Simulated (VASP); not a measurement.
# AlAs4 (Immm) in VASP: single point with PBE

Aim: the single point of AlAs4 with PBE.

Everything below comes from runs of VASP 6.6.1. Logs are shortened: lines on timing, memory, paths and dates and some standing lists are left out, and cuts for length are marked.

## Step 1: The cell of the first run

The structure is orthorhombic, space group Immm (No. 71). The conventional cell has a = 3.691 Å, b = 5.774 Å, c = 9.714 Å, α = 90.00°, β = 90.00°, γ = 90.00°. Within 3.8 Å of Al (site symmetry mmm) lie 12 As at 2.75 to 3.77 Å and 2 Al at 3.69 Å. Within 3.5 Å of As (site symmetry m) lie 5 As at 2.68 to 3.07 Å and 2 Al at 2.75 Å.

The cell was generated, and may not be a known phase.

## Step 2: Single point, PBE

INCAR reads:

```
PREC     = Accurate       # precision mode
ENCUT    = 500            # plane-wave cutoff, eV
EDIFF    = 1E-6           # SCF threshold, eV
ISMEAR   = 0              # smearing method
SIGMA    = 0.2            # smearing width, eV
LREAL    = False          # projectors in reciprocal space
LASPH    = True           # aspherical terms in the spheres
NELM     = 120            # most SCF steps
ALGO     = Normal         # electronic algorithm
ISIF     = 2              # what is computed and relaxed
LWAVE    = False          # write WAVECAR
LCHARG   = False          # write CHGCAR
GGA      = PE             # functional
NBANDS   = 20             # bands
GGA_COMPAT= False
```

KPOINTS reads:

```
Automatic mesh
0
Gamma
  5 5 5
```

POSCAR reads:

```
AlAs4
1.0
   -1.8457386477      2.8871616198      4.8571376702
    1.8457386477     -2.8871616198      4.8571376702
    1.8457386477      2.8871616198     -4.8571376702
Al As
1 4
Direct
    0.0000000000      0.0000000000      0.0000000000
    0.1277929928      0.3620778562      0.7657151365
    0.8722070072      0.6379221438      0.2342848635
    0.4036372803      0.6379221438      0.7657151365
    0.5963627197      0.3620778562      0.2342848635
```

Potentials or basis: VASP PAW PBE potentials, release 64 (Al, As).

On the command line:

```bash
> cat potpaw_PBE.64/Al/POTCAR potpaw_PBE.64/As/POTCAR > POTCAR
> mpirun -np 1 vasp_std > vasp.out
```

OUTCAR:

```text
PREC = Accurate
   ENCUT = 500
   EDIFF = 1E-6
   ISMEAR = 0
   LREAL = False
   LASPH = True
   NELM = 120
   ISIF = 2
   GGA = PE

 ion  position               nearest neighbor table
   1  0.000  0.000  0.000-   2 2.75   3 2.75   4 2.75   5 2.75   4 2.75   5 2.75   2 2.75   3 2.75

   2  0.128  0.362  0.766-   4 2.68   5 2.71   1 2.75   1 2.75   3 2.86   3 2.86
   3  0.872  0.638  0.234-   5 2.68   4 2.71   1 2.75   1 2.75   2 2.86   2 2.86
   4  0.404  0.638  0.766-   2 2.68   3 2.71   1 2.75   1 2.75   5 2.86   5 2.86
   5  0.596  0.362  0.234-   3 2.68   2 2.71   1 2.75   1 2.75   4 2.86   4 2.86

  LATTYP: Found a body centered orthorhombic cell.
 ALAT       =     3.6914772954
 B/A-ratio  =     1.5642310050
 C/A-ratio  =     2.6315414028

  Lattice vectors:

 A1 = (  -1.8457386477,   2.8871616198,   4.8571376702)
 A2 = (   1.8457386477,  -2.8871616198,   4.8571376702)
 A3 = (   1.8457386477,   2.8871616198,  -4.8571376702)

Analysis of symmetry for initial positions (statically):
=====================================================================
 Subroutine PRICEL returns:
 Original cell was already a primitive cell.

 Routine SETGRP: Setting up the symmetry group for a
 body centered orthorhombic supercell.

 Subroutine GETGRP returns: Found  8 space group operations
 (whereof  8 operations were pure point group operations)
 out of a pool of  8 trial point group operations.

The static configuration has the point symmetry D_2h.

Analysis of symmetry for dynamics (positions and initial velocities):
=====================================================================
 Subroutine PRICEL returns:
 Original cell was already a primitive cell.

 Routine SETGRP: Setting up the symmetry group for a
 body centered orthorhombic supercell.

 Subroutine GETGRP returns: Found  8 space group operations
 (whereof  8 operations were pure point group operations)
 out of a pool of  8 trial point group operations.

The dynamic configuration has the point symmetry D_2h.

 Subroutine INISYM returns: Found  8 space group operations
 (whereof  8 operations are pure point group operations),
 and found     1 'primitive' translations

----------------------------------------------------------------------------------------

                                     Primitive cell

  volume of cell :     103.5337

  direct lattice vectors                    reciprocal lattice vectors
    -1.845738648  2.887161620  4.857137670     0.000000000  0.173180468  0.102941286
     1.845738648 -2.887161620  4.857137670     0.270894257  0.000000000  0.102941286
     1.845738648  2.887161620 -4.857137670     0.270894257  0.173180468  0.000000000

  length of vectors
     5.944261074  5.944261074  5.944261074     0.201465587  0.289794077  0.321520097

  position of ions in fractional coordinates (direct lattice)
     0.000000000  0.000000000  0.000000000
     0.127792993  0.362077856  0.765715136
     0.872207007  0.637922144  0.234284864
     0.403637280  0.637922144  0.765715136
     0.596362720  0.362077856  0.234284864

  ion indices of the primitive-cell ions
   primitive index   ion index
                 1           1
                 2           2
                 3           3
                 4           4
                 5           5

----------------------------------------------------------------------------------------

 KPOINTS: Automatic mesh

Automatic generation of k-mesh.
 Grid dimensions read from file:
 generate k-points for:    5    5    5

 Generating k-lattice:

  Cartesian coordinates                     Fractional coordinates (reciprocal lattice)
     0.000000000  0.034636094  0.020588257     0.200000000  0.000000000  0.000000000
     0.054178851  0.000000000  0.020588257     0.000000000  0.200000000  0.000000000
     0.054178851  0.034636094  0.000000000     0.000000000  0.000000000  0.200000000

  Length of vectors
     0.040293117  0.057958815  0.064304019

  Shift w.r.t. Gamma in fractional coordinates (k-lattice)
     0.000000000  0.000000000  0.000000000

 Subroutine IBZKPT returns following result:
 ===========================================

 Found     27 irreducible k-points:

 Following reciprocal coordinates:
            Coordinates               Weight
  0.000000  0.000000  0.000000      1.000000
  0.200000 -0.000000  0.000000      4.000000
  0.400000  0.000000 -0.000000      4.000000
 -0.000000  0.200000  0.000000      4.000000
  0.200000  0.200000  0.000000      8.000000
  0.400000  0.200000  0.000000      8.000000
[... 16 lines left out ...]
 -0.400000 -0.200000  0.200000      4.000000
 -0.200000 -0.200000  0.200000      2.000000
 [... further k-points ...]
   k-points           NKPTS =     27   k-points in BZ     NKDIM =     27   number of bands    NBANDS=     20
   number of dos      NEDOS =    301   number of ions     NIONS =      5
   total plane-waves  NPLWV = 110592
   dimension x,y,z NGX =    48 NGY =   48 NGZ =   48
   dimension x,y,z NGXF=    96 NGYF=   96 NGZF=   96
   ions per type =               1   4
   NGX,Y,Z   is equivalent  to a cutoff of  13.42, 13.42, 13.42 a.u.
   NGXF,Y,Z  is equivalent  to a cutoff of  26.85, 26.85, 26.85 a.u.
 SYSTEM =  unknown system
   PREC   = accura    normal or accurate (medium, high low for compatibility)
   ISTART =      0    job   : 0-new  1-cont  2-samecut
   ICHARG =      2    charge: 1-file 2-atom 10-const
   ISPIN  =      1    spin polarized calculation?
   LNONCOLLINEAR =      F non collinear calculations
   LSORBIT =      F    spin-orbit coupling
   LASPH  =      T    aspherical Exc in radial PAW
   ENCUT  =  500.0 eV  36.75 Ry    6.06 a.u.  10.84 10.84 10.84*2*pi/ulx,y,z
   NELM   =    120;   NELMIN=  2; NELMDL= -5     # of ELM steps
   EDIFF  = 0.1E-05   stopping-criterion for ELM
   LREAL  =      F    real-space projection
   EDIFFG = 0.1E-04   stopping-criterion for IOM
   NSW    =      0    number of steps for IOM
   IBRION =     -1    ionic relax: 0-MD 1-quasi-New 2-CG
   NFREE  =      0    steps in history (QN), initial steepest desc. (CG)
   ISIF   =      2    stress and relaxation
   ISYM   =      2    0-nonsym 1-usesym 2-fastsym
   POTIM  = 0.5000    time-step for ionic-motion
   TEBEG  =    0.0;   TEEND  =   0.0 temperature during run
   PSTRESS=    0.0 pullay stress
   NELECT =      23.0000    total number of electrons
   NUPDOWN=      -1.0000    fix difference up-down
   EMIN   =  10.00;   EMAX   =-10.00  energy-range for DOS
   EFERMI =   0.00;   METHOD = LEGACY
   ISMEAR =     0;   SIGMA  =   0.20  broadening in eV -4-tet -1-fermi 0-gaus
   EFERMI_NEDOS =   21; number of points for ismear=-14 and -15
   IALGO  =     38    algorithm
   IMIX   =      4    mixing-type and parameters
     AMIX     =   0.40;   BMIX     =  1.00
     AMIX_MAG =   1.60;   BMIX_MAG =  1.00
  volume/ion in A,a.u.               =      20.71       139.74
  Fermi-wavevector in a.u.,A,eV,Ry     =   0.991494  1.873652 13.375355  0.983061
  Thomas-Fermi vector in A             =   2.123240
   LORBIT       =      0    0 simple, 1 ext, 2 COOP (PROOUT), +10 PAW based schemes
   GGA     = PE    functional components
   LHFCALC =     F    Hartree Fock is set to
   AEXX    =    0.0000 exact exchange contribution
   IVDW    =     0    specifies the selected vdW correction
   LEPSILON=     F    determine dielectric tensor
   LRPA    =     F    only Hartree local field effects (RPA)
 non-spin polarized calculation
 Gauss-broadening in eV      SIGMA  =   0.20
  energy-cutoff  :      500.00
  volume of cell :      103.53
 maximum number of plane-waves:      2644
 NGX is ok and might be reduce to    48

 number of electron      23.0000000 magnetization

 Free energy of the ion-electron system (eV)
  ---------------------------------------------------
  ext. energy  EPLUGINS =         0.00000000
  ---------------------------------------------------
  free energy    TOTEN  =       -21.70454833 eV

  energy without entropy =      -21.65984886  energy(sigma->0) =      -21.68219859

 E-fermi :   5.4883     XC(G=0):  -9.9843

 val. band max:        5.4872610490   @ k =  -0.4000  -0.4000   0.4000
 cond. band min:       5.4886703826   @ k =   0.2000   0.4000   0.0000
 fundamental gap:      0.0014093336
 Fermi energy:         5.4883099278

 k-point     1 :       0.0000    0.0000    0.0000
  band No.  band energies     occupation
      1      -8.6600      2.00000
      2      -4.6480      2.00000
      3      -4.6012      2.00000
      4      -4.2927      2.00000
      5      -1.0900      2.00000
      6       0.2006      2.00000
[... 12 lines left out ...]
     19      10.6590      0.00000
     20      11.4398      0.00000

 k-point     2 :       0.2000   -0.0000    0.0000
  band No.  band energies     occupation
      1      -8.4452      2.00000
      2      -5.5832      2.00000
      3      -4.5664      2.00000
      4      -4.3128      2.00000
      5      -0.5100      2.00000
      6       0.6618      2.00000
[... 12 lines left out ...]
     19      11.1976      0.00000
     20      11.3605      0.00000

 k-point     3 :       0.4000    0.0000   -0.0000
  band No.  band energies     occupation
      1      -7.8125      2.00000
      2      -6.8055      2.00000
      3      -4.7882      2.00000
      4      -4.4032      2.00000
      5       0.9057      2.00000
      6       2.0684      2.00000
[... 12 lines left out ...]
     19      11.6954      0.00000
     20      12.1680      0.00000

 k-point     4 :      -0.0000    0.2000    0.0000
  band No.  band energies     occupation
      1      -8.2950      2.00000
      2      -4.8802      2.00000
      3      -4.5665      2.00000
      4      -3.8077      2.00000
      5      -0.7741      2.00000
      6       0.3455      2.00000
[... 429 lines left out ...]
 k-point    23 :      -0.4000   -0.2000    0.2000
  band No.  band energies     occupation
      1      -7.9834      2.00000
      2      -6.2685      2.00000
      3      -5.7873      2.00000
      4      -3.0284      2.00000
      5      -0.5919      2.00000
      6       2.1843      2.00000
[... 12 lines left out ...]
     19      10.7457      0.00000
     20      11.0479      0.00000

 k-point    24 :      -0.2000   -0.2000    0.2000
  band No.  band energies     occupation
      1      -8.4280      2.00000
      2      -5.5340      2.00000
      3      -5.2221      2.00000
      4      -3.3190      2.00000
      5      -1.1569      2.00000
      6       0.8715      2.00000
[... 12 lines left out ...]
     19      10.6611      0.00000
     20      11.3922      0.00000

 [... further k-points ...]

------------------------ aborting loop because EDIFF is reached ----------------------------------------

  FORCE on cell =-STRESS in cart. coord.  units (eV):
  Direction    XX          YY          ZZ          XY          YZ          ZX
  --------------------------------------------------------------------------------------
  -------------------------------------------------------------------------------------
  Total        0.3655878     -0.1324324      0.2102053      0.0000000      0.0000000      0.0000000
  in kB        5.6574485     -2.0493835      3.2529142      0.0000000      0.0000000      0.0000000
  external PRESSURE =       2.2869931 kB  Pullay stress =       0.0000000 kB

 VOLUME and BASIS-vectors are now :
 -----------------------------------------------------------------------------
  energy-cutoff  :      500.00
  volume of cell :      103.53
      direct lattice vectors                 reciprocal lattice vectors
    -1.845738648  2.887161620  4.857137670     0.000000000  0.173180468  0.102941286
     1.845738648 -2.887161620  4.857137670     0.270894257  0.000000000  0.102941286
     1.845738648  2.887161620 -4.857137670     0.270894257  0.173180468  0.000000000

 POSITION                                       TOTAL-FORCE (eV/Angst)
 -----------------------------------------------------------------------------------
      0.00000      0.00000      0.00000         0.000000     -0.000000      0.000000
      1.84574      1.53433     -1.33981         0.000000     -0.002771     -0.004714
      0.00000      1.35284      6.19695        -0.000000      0.002771      0.004714
      1.84574      1.53433      1.33981        -0.000000     -0.002771      0.004714
      0.00000      1.35284      3.51732         0.000000      0.002771     -0.004714
 -----------------------------------------------------------------------------------
    total drift:                                0.000000      0.000000     -0.000000

  FREE ENERGIE OF THE ION-ELECTRON SYSTEM (eV)
  ---------------------------------------------------
  free  energy   TOTEN  =       -21.7045483274 eV

  energy  without entropy=      -21.6598488576  energy(sigma->0) =      -21.68219859
```

Wall time 56 s (1 thread of Intel Xeon 8481C, shared host); peak memory 0.32 GiB.

What came out:

* Free energy: -21.7045 eV
* Pressure: 0.2 GPa
* Largest force: 0.005 eV/Å
* Band gap on the k mesh: zero (an odd number of electrons rules out a gap without spin polarisation)

Forces on the atoms (eV/Å):
```
Al   0.000  0.000  0.000
As   0.000 -0.003 -0.005
As   0.000  0.003  0.005
As   0.000 -0.003  0.005
As   0.000  0.003 -0.005
```

Caveat: the k points lie up to 0.36 Å⁻¹ apart, too coarse for converged energies and pressures of a metal; an odd number of electrons without spin polarisation forces a metal; a magnetic or distorted state may lie lower.
